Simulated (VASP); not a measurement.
# VN2 (I4/mcm) in VASP: a series of runs

Runs on VN2. Level: PBEsol. Tasks: single point.

Everything below comes from runs of VASP 6.6.1. Logs are shortened: lines on timing, memory, paths and dates and some standing lists are left out, and cuts for length are marked.

### 1 The cell of the first run

Symmetry: I4/mcm, No. 140, tetragonal system. The conventional cell has a = 4.154 Å, b = 4.154 Å, c = 4.665 Å, α = 90.00°, β = 90.00°, γ = 90.00°. V (site symmetry 422) has 8 N at 2.04 Å and 2 V at 2.33 Å within 2.7 Å. N (site symmetry m2m) has 1 N at 1.34 Å within 1.8 Å.

### 2 Single point, PBEsol (strain -0.025 along x and y, -0.050 along z)

INCAR

```
SYSTEM = VN2
ALGO = Normal ; EDIFF = 1E-6
ENCUT = 520 ; GGA = PS
ISIF = 2 ; ISMEAR = 0
LASPH = .True. ; LCHARG = .True.
LELF = .True. ; LREAL = .False.
LVHAR = .True. ; LWAVE = .False.
NBANDS = 32 ; NELM = 100
PREC = Accurate ; SIGMA = 0.15
```

KPOINTS

```
k-points
0
Gamma
  16 16 16
  0 0 0
```

POSCAR

```
VN2
1.0
   -2.0770645402      2.0770645402      2.3325173884
    2.0770645402     -2.0770645402      2.3325173884
    2.0770645402      2.0770645402     -2.3325173884
V N
2 4
Direct
    0.2500000000      0.2500000000      0.0000000000
    0.7500000000      0.7500000000      0.0000000000
    0.1142608421      0.6142608421      0.7285216842
    0.6142608421      0.8857391579      0.5000000000
    0.8857391579      0.3857391579      0.2714783159
    0.3857391579      0.1142608421      0.5000000000
```

Potentials or basis: VASP PAW PBE potentials, release 64 (V_sv, N).

Run with:

```bash
$ cat potpaw_PBE.64/V_sv/POTCAR potpaw_PBE.64/N/POTCAR > POTCAR
$ mpirun -np 1 vasp_std > vasp.out
```

OUTCAR:

```text
SYSTEM = VN2
   EDIFF = 1E-6
   ENCUT = 520
   GGA = PS
   ISIF = 2
   ISMEAR = 0
   LASPH = .True.
   LREAL = .False.
   NELM = 100
   PREC = Accurate

 ion  position               nearest neighbor table
   1  0.250  0.250  0.000-   5 2.04   3 2.04   6 2.04   6 2.04   4 2.04   4 2.04   3 2.04   5 2.04
                             2 2.33   2 2.33
   2  0.750  0.750  0.000-   5 2.04   3 2.04   4 2.04   4 2.04   6 2.04   6 2.04   3 2.04   5 2.04
                             1 2.33   1 2.33
   3  0.114  0.614  0.729-   5 1.34   1 2.04   2 2.04   2 2.04   1 2.04
   4  0.614  0.886  0.500-   6 1.34   2 2.04   1 2.04   2 2.04   1 2.04
   5  0.886  0.386  0.271-   3 1.34   2 2.04   1 2.04   2 2.04   1 2.04
   6  0.386  0.114  0.500-   4 1.34   1 2.04   2 2.04   1 2.04   2 2.04

  LATTYP: Found a body centered tetragonal cell.
 ALAT       =     4.1541290804
 C/A-ratio  =     1.1229874389

  Lattice vectors:

 A1 = (  -2.0770645402,   2.0770645402,   2.3325173884)
 A2 = (   2.0770645402,  -2.0770645402,   2.3325173884)
 A3 = (   2.0770645402,   2.0770645402,  -2.3325173884)

Analysis of symmetry for initial positions (statically):
=====================================================================
 Subroutine PRICEL returns:
 Original cell was already a primitive cell.

 Routine SETGRP: Setting up the symmetry group for a
 body centered tetragonal supercell.

 Subroutine GETGRP returns: Found 16 space group operations
 (whereof  8 operations were pure point group operations)
 out of a pool of 16 trial point group operations.

The static configuration has the point symmetry C_4h.
 The point group associated with its full space group is D_4h.

Analysis of symmetry for dynamics (positions and initial velocities):
=====================================================================
 Subroutine PRICEL returns:
 Original cell was already a primitive cell.

 Routine SETGRP: Setting up the symmetry group for a
 body centered tetragonal supercell.

 Subroutine GETGRP returns: Found 16 space group operations
 (whereof  8 operations were pure point group operations)
 out of a pool of 16 trial point group operations.

The dynamic configuration has the point symmetry C_4h.
 The point group associated with its full space group is D_4h.

 Subroutine INISYM returns: Found 16 space group operations
 (whereof  8 operations are pure point group operations),
 and found     1 'primitive' translations

----------------------------------------------------------------------------------------

                                     Primitive cell

  volume of cell :      40.2518

  direct lattice vectors                    reciprocal lattice vectors
    -2.077064540  2.077064540  2.332517388     0.000000000  0.240724345  0.214360674
     2.077064540 -2.077064540  2.332517388     0.240724345  0.000000000  0.214360674
     2.077064540  2.077064540 -2.332517388     0.240724345  0.240724345  0.000000000

  length of vectors
     3.750870776  3.750870776  3.750870776     0.322333226  0.322333226  0.340435633

  position of ions in fractional coordinates (direct lattice)
     0.250000000  0.250000000  0.000000000
     0.750000000  0.750000000  0.000000000
     0.114260842  0.614260842  0.728521684
     0.614260842  0.885739158  0.500000000
     0.885739158  0.385739158  0.271478316
     0.385739158  0.114260842  0.500000000

  ion indices of the primitive-cell ions
   primitive index   ion index
                 1           1
                 2           2
                 3           3
                 4           4
                 5           5
                 6           6

----------------------------------------------------------------------------------------

 KPOINTS: k-points

Automatic generation of k-mesh.
 Grid dimensions read from file:
 generate k-points for:   16   16   16

 Generating k-lattice:

  Cartesian coordinates                     Fractional coordinates (reciprocal lattice)
     0.000000000  0.015045272  0.013397542     0.062500000 -0.000000000  0.000000000
     0.015045272  0.000000000  0.013397542    -0.000000000  0.062500000  0.000000000
     0.015045272  0.015045272  0.000000000     0.000000000  0.000000000  0.062500000

  Length of vectors
     0.020145827  0.020145827  0.021277227

  Shift w.r.t. Gamma in fractional coordinates (k-lattice)
     0.000000000  0.000000000  0.000000000

 Subroutine IBZKPT returns following result:
 ===========================================

 Found    349 irreducible k-points:

 Following reciprocal coordinates:
            Coordinates               Weight
  0.000000  0.000000  0.000000      1.000000
  0.062500  0.000000 -0.000000      8.000000
  0.125000  0.000000 -0.000000      8.000000
  0.187500  0.000000 -0.000000      8.000000
  0.250000  0.000000 -0.000000      8.000000
  0.312500  0.000000  0.000000      8.000000
[... 16 lines left out ...]
 -0.125000  0.062500  0.000000     16.000000
 -0.062500  0.062500  0.000000      4.000000
 [... further k-points ...]
   k-points           NKPTS =    349   k-points in BZ     NKDIM =    349   number of bands    NBANDS=     32
   number of dos      NEDOS =    301   number of ions     NIONS =      6
   total plane-waves  NPLWV =  21952
   dimension x,y,z NGX =    28 NGY =   28 NGZ =   28
   dimension x,y,z NGXF=    56 NGYF=   56 NGZF=   56
   ions per type =               2   4
   NGX,Y,Z   is equivalent  to a cutoff of  12.41, 12.41, 12.41 a.u.
   NGXF,Y,Z  is equivalent  to a cutoff of  24.82, 24.82, 24.82 a.u.
 SYSTEM =  VN2
   PREC   = accura    normal or accurate (medium, high low for compatibility)
   ISTART =      0    job   : 0-new  1-cont  2-samecut
   ICHARG =      2    charge: 1-file 2-atom 10-const
   ISPIN  =      1    spin polarized calculation?
   LNONCOLLINEAR =      F non collinear calculations
   LSORBIT =      F    spin-orbit coupling
   LASPH  =      T    aspherical Exc in radial PAW
   ENCUT  =  520.0 eV  38.22 Ry    6.18 a.u.   6.97  6.97  6.97*2*pi/ulx,y,z
   NELM   =    100;   NELMIN=  2; NELMDL= -5     # of ELM steps
   EDIFF  = 0.1E-05   stopping-criterion for ELM
   LREAL  =      F    real-space projection
   EDIFFG = 0.1E-04   stopping-criterion for IOM
   NSW    =      0    number of steps for IOM
   IBRION =     -1    ionic relax: 0-MD 1-quasi-New 2-CG
   NFREE  =      0    steps in history (QN), initial steepest desc. (CG)
   ISIF   =      2    stress and relaxation
   ISYM   =      2    0-nonsym 1-usesym 2-fastsym
   POTIM  = 0.5000    time-step for ionic-motion
   TEBEG  =    0.0;   TEEND  =   0.0 temperature during run
   PSTRESS=    0.0 pullay stress
   NELECT =      46.0000    total number of electrons
   NUPDOWN=      -1.0000    fix difference up-down
   EMIN   =  10.00;   EMAX   =-10.00  energy-range for DOS
   EFERMI =   0.00;   METHOD = LEGACY
   ISMEAR =     0;   SIGMA  =   0.15  broadening in eV -4-tet -1-fermi 0-gaus
   EFERMI_NEDOS =   21; number of points for ismear=-14 and -15
   IALGO  =     38    algorithm
   IMIX   =      4    mixing-type and parameters
     AMIX     =   0.40;   BMIX     =  1.00
     AMIX_MAG =   1.60;   BMIX_MAG =  1.00
  volume/ion in A,a.u.               =       6.71        45.27
  Fermi-wavevector in a.u.,A,eV,Ry     =   1.711588  3.234432 39.858708  2.929532
  Thomas-Fermi vector in A             =   2.789674
   LORBIT       =      0    0 simple, 1 ext, 2 COOP (PROOUT), +10 PAW based schemes
   GGA     = PS    functional components
   LHFCALC =     F    Hartree Fock is set to
   AEXX    =    0.0000 exact exchange contribution
   IVDW    =     0    specifies the selected vdW correction
   LEPSILON=     F    determine dielectric tensor
   LRPA    =     F    only Hartree local field effects (RPA)
 non-spin polarized calculation
 Gauss-broadening in eV      SIGMA  =   0.15
  energy-cutoff  :      520.00
  volume of cell :       40.25
 maximum number of plane-waves:      1118
   NGX = 13   NGY = 13   NGZ = 13

 number of electron      46.0000002 magnetization

 Free energy of the ion-electron system (eV)
  ---------------------------------------------------
  ext. energy  EPLUGINS =         0.00000000
  ---------------------------------------------------
  free energy    TOTEN  =       -56.38369011 eV

  energy without entropy =      -56.36575477  energy(sigma->0) =      -56.37472244

 E-fermi :  13.6306     XC(G=0): -14.6876

 val. band max:       13.6286836839   @ k =   0.5000   0.5000   0.3750
 cond. band min:      13.6353398054   @ k =  -0.4375   0.3750   0.0000
 fundamental gap:      0.0066561215
 Fermi energy:        13.6305657488

 k-point     1 :       0.0000    0.0000    0.0000
  band No.  band energies     occupation
      1     -51.8017      2.00000
      2     -51.4763      2.00000
      3     -26.3441      2.00000
      4     -25.7684      2.00000
      5     -25.7684      2.00000
      6     -25.7370      2.00000
[... 24 lines left out ...]
     31      16.3622      0.00000
     32      18.9871      0.00000

 k-point     2 :       0.0625    0.0000   -0.0000
  band No.  band energies     occupation
      1     -51.7985      2.00000
      2     -51.4794      2.00000
      3     -26.3310      2.00000
      4     -25.7695      2.00000
      5     -25.7687      2.00000
      6     -25.7383      2.00000
[... 24 lines left out ...]
     31      16.4739      0.00000
     32      18.9125      0.00000
[... 733 lines left out ...]
     31      16.6749      0.00000
     32      18.7138      0.00000

 k-point    24 :      -0.0625    0.0625    0.0000
  band No.  band energies     occupation
      1     -51.8006      2.00000
      2     -51.4771      2.00000
      3     -26.3464      2.00000
      4     -25.7811      2.00000
      5     -25.7672      2.00000
      6     -25.7385      2.00000
[... 24 lines left out ...]
     31      16.4763      0.00000
     32      18.8834      0.00000

 [... further k-points ...]

------------------------ aborting loop because EDIFF is reached ----------------------------------------

  FORCE on cell =-STRESS in cart. coord.  units (eV):
  Direction    XX          YY          ZZ          XY          YZ          ZX
  --------------------------------------------------------------------------------------
  -------------------------------------------------------------------------------------
  Total       10.6542736     10.6542736     13.4896494      0.0000000     -0.0000000      0.0000000
  in kB      424.0817300    424.0817300    536.9407707      0.0000000     -0.0000000      0.0000000
  external PRESSURE =     461.7014102 kB  Pullay stress =       0.0000000 kB

 VOLUME and BASIS-vectors are now :
 -----------------------------------------------------------------------------
  energy-cutoff  :      520.00
  volume of cell :       40.25
      direct lattice vectors                 reciprocal lattice vectors
    -2.077064540  2.077064540  2.332517388     0.000000000  0.240724345  0.214360674
     2.077064540 -2.077064540  2.332517388     0.240724345  0.000000000  0.214360674
     2.077064540  2.077064540 -2.332517388     0.240724345  0.240724345  0.000000000

 POSITION                                       TOTAL-FORCE (eV/Angst)
 -----------------------------------------------------------------------------------
      0.00000      0.00000      1.16626         0.000000      0.000000     -0.000000
      0.00000      0.00000      3.49878         0.000000      0.000000     -0.000000
      2.55172      0.47465      0.00000         0.559920      0.559920      0.000000
      1.60241      0.47465      2.33252        -0.559920      0.559920     -0.000000
     -0.47465      1.60241      2.33252        -0.559920     -0.559920     -0.000000
      0.47465      1.60241      0.00000         0.559920     -0.559920     -0.000000
 -----------------------------------------------------------------------------------
    total drift:                               -0.000000     -0.000000      0.000000

  FREE ENERGIE OF THE ION-ELECTRON SYSTEM (eV)
  ---------------------------------------------------
  free  energy   TOTEN  =       -56.3836901074 eV

  energy  without entropy=      -56.3657547662  energy(sigma->0) =      -56.37472244
```

Run time: 3.6 min. Hardware: 1 thread of Intel Xeon Platinum 8559C (Emerald Rapids), shared host; peak memory 0.43 GiB.

Results:

```
Free energy            : -56.3837 eV
Pressure               : 46.2 GPa
Largest force          : 0.792 eV/Å
Band gap on the k mesh : zero (bands 23 and 24 overlap by 0.57 eV)
```

Forces on the atoms (eV/Å):
```
V    0.000  0.000  0.000
V    0.000  0.000  0.000
N    0.560  0.560  0.000
N   -0.560  0.560  0.000
N   -0.560 -0.560  0.000
N    0.560 -0.560  0.000
```

Stress tensor (GPa, compression positive):
```
42.41  0.00  0.00
 0.00 42.41  0.00
 0.00  0.00 53.69
```

Caveat: the cell differs from its parent crystal (strain -0.025 along x and y, -0.050 along z); the stress differs along the axes, from 42 to 54 GPa; the PAW data sets were made with another functional, which shifts forces and pressure a little; the run has no spin polarisation.

### 3 Single point, PBEsol (strain -0.050 along x and y, +0.025 along z)

INCAR

```
SYSTEM = VN2
PREC     = Accurate       ! precision mode
ENCUT    = 520            ! plane-wave cutoff, eV
EDIFF    = 1E-6           ! SCF threshold, eV
ISMEAR   = 0              ! smearing method
SIGMA    = 0.15           ! smearing width, eV
LREAL    = .FALSE.        ! projectors in reciprocal space
LASPH    = .TRUE.         ! aspherical terms in the spheres
NELM     = 80             ! most SCF steps
ALGO     = Normal         ! electronic algorithm
ISIF     = 2              ! what is computed and relaxed
LWAVE    = .FALSE.        ! write WAVECAR
LCHARG   = .FALSE.        ! write CHGCAR
GGA      = PS             ! functional
NBANDS   = 32             ! bands
```

KPOINTS

```
Automatic mesh
0
G
  16 16 16
  0 0 0
```

POSCAR, as its differences from that of step 2:

```diff
@@ -2,5 +2,5 @@
 1.0
-   -2.0770645402      2.0770645402      2.3325173884
-    2.0770645402     -2.0770645402      2.3325173884
-    2.0770645402      2.0770645402     -2.3325173884
+   -2.0238064750      2.0238064750      2.5166634980
+    2.0238064750     -2.0238064750      2.5166634980
+    2.0238064750      2.0238064750     -2.5166634980
 V N
```

Potentials or basis: VASP PAW PBE potentials, release 64 (V_sv, N).

Run with:

```bash
$ cat potpaw_PBE.64/V_sv/POTCAR potpaw_PBE.64/N/POTCAR > POTCAR
$ mpirun -np 1 vasp_std > vasp.out
```

It took 3.3 min on 1 thread of Intel Xeon Platinum 8559C (Emerald Rapids), shared host; peak memory 0.44 GiB.

The run converged. Its results:

- Free energy: -56.3083 eV
- Pressure: 38.7 GPa
- Largest force: 1.388 eV/Å
- Band gap on the k mesh: zero (bands 23 and 24 overlap by 0.65 eV)

Forces in eV/Å, atoms in the order of the input:
```
V    0.000  0.000  0.000
V    0.000  0.000  0.000
N    0.981  0.981  0.000
N   -0.981  0.981  0.000
N   -0.981 -0.981  0.000
N    0.981 -0.981  0.000
```

Stress tensor (GPa, compression positive):
```
54.44  0.00  0.00
 0.00 54.44  0.00
 0.00  0.00  7.22
```

Levels at points of the mesh, in eV from the Fermi level:
| k point | band 20 | band 21 | band 22 | band 23 | band 24 | band 25 | band 26 | band 27 |
| --- | --- | --- | --- | --- | --- | --- | --- | --- |
| (0.00, 0.00, 0.00) | -3.40 | -2.84 | -2.84 | -2.36 | 0.82 | 0.82 | 1.14 | 1.28 |
| (0.50, 0.00, 0.00) | -3.72 | -3.63 | -3.63 | 0.29 | 0.29 | 0.98 | 0.98 | 1.03 |
| (0.50, 0.50, 0.00) | -5.26 | -3.13 | -2.86 | -1.17 | 0.48 | 0.65 | 1.51 | 2.06 |
| (0.50, 0.50, 0.50) | -2.99 | -2.99 | -0.98 | -0.31 | 0.21 | 0.23 | 0.69 | 1.96 |

Caveat: the cell differs from its parent crystal (strain -0.050 along x and y, +0.025 along z); the stress differs along the axes, from 7 to 54 GPa; the PAW data sets were made with another functional, which shifts forces and pressure a little; the run has no spin polarisation.

(Part 1 of 2 ends here.)
